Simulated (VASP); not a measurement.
# Si4IrPd (I4/mmm) in VASP: single point with PBE

Aim: the single point of Si4IrPd with PBE.

All numbers are computed with VASP 6.6.1; they aren't measurements. Logs are shortened: lines on timing, memory, paths and dates and some standing lists are left out, and cuts for length are marked.

## (1) The cell of the first run

The structure is tetragonal, space group I4/mmm (No. 139). The conventional cell has a = 5.021 Å, b = 5.021 Å, c = 7.419 Å, α = 90.00°, β = 90.00°, γ = 90.00°. Si (site symmetry 2/m) has 4 Si at 2.51 Å and 2 Pd at 2.57 Å and 2 Ir at 2.57 Å within 3.3 Å. Within 3.4 Å of Pd (site symmetry 4/mmm) lie 8 Si at 2.57 Å. Ir (site symmetry 4/mmm) has 8 Si at 2.57 Å within 3.4 Å.

The cell was generated, and may not be a known phase.

## (2) Single point, PBE

Contents of INCAR:

```
SYSTEM = Si4IrPd
ALGO = Normal ; EDIFF = 1E-6
ENCUT = 500 ; GGA = PE
GGA_COMPAT = .False. ; ISIF = 2
ISMEAR = 0 ; LASPH = .True.
LCHARG = .False. ; LREAL = .False.
LWAVE = .False. ; NBANDS = 26
NELM = 120 ; PREC = Accurate
SIGMA = 0.2
```

Contents of KPOINTS:

```
k-points
0
Gamma
  5 5 5
  0 0 0
```

Contents of POSCAR:

```
Si4IrPd
1.0
   -2.5104946588      2.5104946588      3.7094670199
    2.5104946588     -2.5104946588      3.7094670199
    2.5104946588      2.5104946588     -3.7094670199
Si Pd Ir
4 1 1
Direct
    0.5000000000      0.5000000000      0.5000000000
    0.0000000000      0.0000000000      0.5000000000
    0.5000000000      0.0000000000      0.0000000000
    0.0000000000      0.5000000000      0.0000000000
    0.0000000000      0.0000000000      0.0000000000
    0.5000000000      0.5000000000      0.0000000000
```

Potentials or basis: VASP PAW PBE potentials, release 64 (Si, Pd, Ir).

The run is started by

```
cat potpaw_PBE.64/Si/POTCAR potpaw_PBE.64/Pd/POTCAR potpaw_PBE.64/Ir/POTCAR > POTCAR
mpirun -np 1 vasp_std > vasp.out
```

OUTCAR:

```text
SYSTEM = Si4IrPd
   EDIFF = 1E-6
   ENCUT = 500
   GGA = PE
   ISIF = 2
   ISMEAR = 0
   LASPH = .True.
   LREAL = .False.
   NELM = 120
   PREC = Accurate

 ion  position               nearest neighbor table
   1  0.500  0.500  0.500-   3 2.51   4 2.51   3 2.51   4 2.51   6 2.57   5 2.57   6 2.57   5 2.57

   2  0.000  0.000  0.500-   3 2.51   4 2.51   4 2.51   3 2.51   5 2.57   5 2.57   6 2.57   6 2.57

   3  0.500  0.000  0.000-   1 2.51   2 2.51   1 2.51   2 2.51   6 2.57   5 2.57   5 2.57   6 2.57

   4  0.000  0.500  0.000-   1 2.51   2 2.51   2 2.51   1 2.51   5 2.57   5 2.57   6 2.57   6 2.57

   5  0.000  0.000  0.000-   1 2.57   2 2.57   3 2.57   4 2.57   2 2.57   4 2.57   3 2.57   1 2.57

   6  0.500  0.500  0.000-   1 2.57   2 2.57   3 2.57   4 2.57   1 2.57   3 2.57   4 2.57   2 2.57

  LATTYP: Found a body centered tetragonal cell.
 ALAT       =     5.0209893176
 C/A-ratio  =     1.4775841115

  Lattice vectors:

 A1 = (  -2.5104946588,   2.5104946588,   3.7094670199)
 A2 = (   2.5104946588,  -2.5104946588,   3.7094670199)
 A3 = (   2.5104946588,   2.5104946588,  -3.7094670199)

Analysis of symmetry for initial positions (statically):
=====================================================================
 Subroutine PRICEL returns:
 Original cell was already a primitive cell.

 Routine SETGRP: Setting up the symmetry group for a
 body centered tetragonal supercell.

 Subroutine GETGRP returns: Found 16 space group operations
 (whereof 16 operations were pure point group operations)
 out of a pool of 16 trial point group operations.

The static configuration has the point symmetry D_4h.

Analysis of symmetry for dynamics (positions and initial velocities):
=====================================================================
 Subroutine PRICEL returns:
 Original cell was already a primitive cell.

 Routine SETGRP: Setting up the symmetry group for a
 body centered tetragonal supercell.

 Subroutine GETGRP returns: Found 16 space group operations
 (whereof 16 operations were pure point group operations)
 out of a pool of 16 trial point group operations.

The dynamic configuration has the point symmetry D_4h.

 Subroutine INISYM returns: Found 16 space group operations
 (whereof 16 operations are pure point group operations),
 and found     1 'primitive' translations

----------------------------------------------------------------------------------------

                                     Primitive cell

  volume of cell :      93.5169

  direct lattice vectors                    reciprocal lattice vectors
    -2.510494659  2.510494659  3.709467020     0.000000000  0.199163937  0.134790254
     2.510494659 -2.510494659  3.709467020     0.199163937  0.000000000  0.134790254
     2.510494659  2.510494659 -3.709467020     0.199163937  0.199163937  0.000000000

  length of vectors
     5.134716393  5.134716393  5.134716393     0.240488433  0.240488433  0.281660341

  position of ions in fractional coordinates (direct lattice)
     0.500000000  0.500000000  0.500000000
     1.000000000  1.000000000  0.500000000
     0.500000000  0.000000000  0.000000000
     0.000000000  0.500000000  0.000000000
     0.000000000  0.000000000  0.000000000
     0.500000000  0.500000000  0.000000000

  ion indices of the primitive-cell ions
   primitive index   ion index
                 1           1
                 2           2
                 3           3
                 4           4
                 5           5
                 6           6

----------------------------------------------------------------------------------------

 KPOINTS: k-points

Automatic generation of k-mesh.
 Grid dimensions read from file:
 generate k-points for:    5    5    5

 Generating k-lattice:

  Cartesian coordinates                     Fractional coordinates (reciprocal lattice)
     0.000000000  0.039832787  0.026958051     0.200000000  0.000000000  0.000000000
     0.039832787  0.000000000  0.026958051     0.000000000  0.200000000  0.000000000
     0.039832787  0.039832787  0.000000000     0.000000000  0.000000000  0.200000000

  Length of vectors
     0.048097687  0.048097687  0.056332068

  Shift w.r.t. Gamma in fractional coordinates (k-lattice)
     0.000000000  0.000000000  0.000000000

 Subroutine IBZKPT returns following result:
 ===========================================

 Found     18 irreducible k-points:

 Following reciprocal coordinates:
            Coordinates               Weight
  0.000000  0.000000  0.000000      1.000000
  0.200000 -0.000000  0.000000      8.000000
  0.400000 -0.000000  0.000000      8.000000
  0.200000  0.200000  0.000000      8.000000
  0.400000  0.200000  0.000000     16.000000
 -0.400000  0.200000 -0.000000     16.000000
[... 10 lines left out ...]
 -0.400000  0.400000  0.400000      4.000000
 -0.400000 -0.400000  0.400000      2.000000
   k-points           NKPTS =     18   k-points in BZ     NKDIM =     18   number of bands    NBANDS=     26
   number of dos      NEDOS =    301   number of ions     NIONS =      6
   total plane-waves  NPLWV =  64000
   dimension x,y,z NGX =    40 NGY =   40 NGZ =   40
   dimension x,y,z NGXF=    80 NGYF=   80 NGZF=   80
   ions per type =               4   1   1
   NGX,Y,Z   is equivalent  to a cutoff of  12.95, 12.95, 12.95 a.u.
   NGXF,Y,Z  is equivalent  to a cutoff of  25.90, 25.90, 25.90 a.u.
 SYSTEM =  Si4IrPd
   PREC   = accura    normal or accurate (medium, high low for compatibility)
   ISTART =      0    job   : 0-new  1-cont  2-samecut
   ICHARG =      2    charge: 1-file 2-atom 10-const
   ISPIN  =      1    spin polarized calculation?
   LNONCOLLINEAR =      F non collinear calculations
   LSORBIT =      F    spin-orbit coupling
   LASPH  =      T    aspherical Exc in radial PAW
   ENCUT  =  500.0 eV  36.75 Ry    6.06 a.u.   9.36  9.36  9.36*2*pi/ulx,y,z
   NELM   =    120;   NELMIN=  2; NELMDL= -5     # of ELM steps
   EDIFF  = 0.1E-05   stopping-criterion for ELM
   LREAL  =      F    real-space projection
   EDIFFG = 0.1E-04   stopping-criterion for IOM
   NSW    =      0    number of steps for IOM
   IBRION =     -1    ionic relax: 0-MD 1-quasi-New 2-CG
   NFREE  =      0    steps in history (QN), initial steepest desc. (CG)
   ISIF   =      2    stress and relaxation
   ISYM   =      2    0-nonsym 1-usesym 2-fastsym
   POTIM  = 0.5000    time-step for ionic-motion
   TEBEG  =    0.0;   TEEND  =   0.0 temperature during run
   PSTRESS=    0.0 pullay stress
   NELECT =      35.0000    total number of electrons
   NUPDOWN=      -1.0000    fix difference up-down
   EMIN   =  10.00;   EMAX   =-10.00  energy-range for DOS
   EFERMI =   0.00;   METHOD = LEGACY
   ISMEAR =     0;   SIGMA  =   0.20  broadening in eV -4-tet -1-fermi 0-gaus
   EFERMI_NEDOS =   21; number of points for ismear=-14 and -15
   IALGO  =     38    algorithm
   IMIX   =      4    mixing-type and parameters
     AMIX     =   0.40;   BMIX     =  1.00
     AMIX_MAG =   1.60;   BMIX_MAG =  1.00
  volume/ion in A,a.u.               =      15.59       105.18
  Fermi-wavevector in a.u.,A,eV,Ry     =   1.179779  2.229460 18.937669  1.391879
  Thomas-Fermi vector in A             =   2.316084
   LORBIT       =      0    0 simple, 1 ext, 2 COOP (PROOUT), +10 PAW based schemes
   GGA     = PE    functional components
   LHFCALC =     F    Hartree Fock is set to
   AEXX    =    0.0000 exact exchange contribution
   IVDW    =     0    specifies the selected vdW correction
   LEPSILON=     F    determine dielectric tensor
   LRPA    =     F    only Hartree local field effects (RPA)
 non-spin polarized calculation
 Gauss-broadening in eV      SIGMA  =   0.20
  energy-cutoff  :      500.00
  volume of cell :       93.52
 maximum number of plane-waves:      2393
 NGX is ok and might be reduce to    40

 number of electron      34.9999999 magnetization

 Free energy of the ion-electron system (eV)
  ---------------------------------------------------
  ext. energy  EPLUGINS =         0.00000000
  ---------------------------------------------------
  free energy    TOTEN  =       -35.91832462 eV

  energy without entropy =      -35.86865556  energy(sigma->0) =      -35.89349009

 E-fermi :   8.9701     XC(G=0): -11.4200

 val. band max:        8.9429606763   @ k =   0.0000   0.0000   0.0000
 cond. band min:       9.0161871883   @ k =  -0.4000   0.4000   0.0000
 fundamental gap:      0.0732265120
 Fermi energy:         8.9700971975

 k-point     1 :       0.0000    0.0000    0.0000
  band No.  band energies     occupation
      1      -4.1245      2.00000
      2       0.6098      2.00000
      3       0.6098      2.00000
      4       2.8498      2.00000
      5       3.4801      2.00000
      6       3.8347      2.00000
[... 18 lines left out ...]
     25      14.1060      0.00000
     26      14.9077      0.00000

 k-point     2 :       0.2000   -0.0000    0.0000
  band No.  band energies     occupation
      1      -3.7971      2.00000
      2      -0.0904      2.00000
      3       0.8558      2.00000
      4       2.7004      2.00000
      5       3.2530      2.00000
      6       3.9707      2.00000
[... 18 lines left out ...]
     25      14.4144      0.00000
     26      14.6874      0.00000

 k-point     3 :       0.4000   -0.0000    0.0000
  band No.  band energies     occupation
      1      -2.8671      2.00000
      2      -1.4833      2.00000
      3       1.5445      2.00000
      4       2.4910      2.00000
      5       2.6413      2.00000
      6       3.1838      2.00000
[... 398 lines left out ...]
 k-point    17 :      -0.4000    0.4000    0.4000
  band No.  band energies     occupation
      1      -2.5375      2.00000
      2      -0.6553      2.00000
      3       1.5549      2.00000
      4       1.6792      2.00000
      5       2.0406      2.00000
      6       3.1057      2.00000
[... 18 lines left out ...]
     25      14.9588      0.00000
     26      14.9815      0.00000

 k-point    18 :      -0.4000   -0.4000    0.4000
  band No.  band energies     occupation
      1      -2.9162      2.00000
      2       0.6829      2.00000
      3       1.2953      2.00000
      4       1.2953      2.00000
      5       2.1024      2.00000
      6       2.4331      2.00000
[... 18 lines left out ...]
     25      14.6934      0.00000
     26      14.6934      0.00000

------------------------ aborting loop because EDIFF is reached ----------------------------------------

  FORCE on cell =-STRESS in cart. coord.  units (eV):
  Direction    XX          YY          ZZ          XY          YZ          ZX
  --------------------------------------------------------------------------------------
  -------------------------------------------------------------------------------------
  Total       -0.0984657     -0.0984657      0.0232274      0.0000000      0.0000000      0.0000000
  in kB       -1.6869630     -1.6869630      0.3979424      0.0000000      0.0000000      0.0000000
  external PRESSURE =      -0.9919946 kB  Pullay stress =       0.0000000 kB

 VOLUME and BASIS-vectors are now :
 -----------------------------------------------------------------------------
  energy-cutoff  :      500.00
  volume of cell :       93.52
      direct lattice vectors                 reciprocal lattice vectors
    -2.510494659  2.510494659  3.709467020     0.000000000  0.199163937  0.134790254
     2.510494659 -2.510494659  3.709467020     0.199163937  0.000000000  0.134790254
     2.510494659  2.510494659 -3.709467020     0.199163937  0.199163937  0.000000000

 POSITION                                       TOTAL-FORCE (eV/Angst)
 -----------------------------------------------------------------------------------
      1.25525      1.25525      1.85473         0.000000     -0.000000     -0.000000
      1.25525      1.25525     -1.85473         0.000000     -0.000000     -0.000000
     -1.25525      1.25525      1.85473         0.000000     -0.000000     -0.000000
      1.25525     -1.25525      1.85473         0.000000     -0.000000     -0.000000
      0.00000      0.00000      0.00000         0.000000     -0.000000     -0.000000
      0.00000      0.00000      3.70947        -0.000000      0.000000      0.000000
 -----------------------------------------------------------------------------------
    total drift:                               -0.000000     -0.000000      0.000000

  FREE ENERGIE OF THE ION-ELECTRON SYSTEM (eV)
  ---------------------------------------------------
  free  energy   TOTEN  =       -35.9183246189 eV

  energy  without entropy=      -35.8686555613  energy(sigma->0) =      -35.89349009
```

It took 49 s on 1 thread of Intel Xeon 8481C, shared host; peak memory 0.26 GiB.

Results:

```
Free energy            : -35.9183 eV
Pressure               : -0.1 GPa
Band gap on the k mesh : zero (an odd number of electrons rules out a gap without spin polarisation)
```

Levels at points of the mesh, in eV from the Fermi level:
```tsv
k point	band 14	band 15	band 16	band 17	band 18	band 19	band 20	band 21
(0.00, 0.00, 0.00)	-2.28	-2.15	-2.08	-2.02	-2.02	-0.03	0.28	0.28
```

Caveat: spin-orbit coupling is left out, which moves the levels of the heavy elements; an odd number of electrons without spin polarisation forces a metal; a magnetic or distorted state may lie lower.

The gap in the log of VASP goes by the Fermi energy; the results here count the filled bands.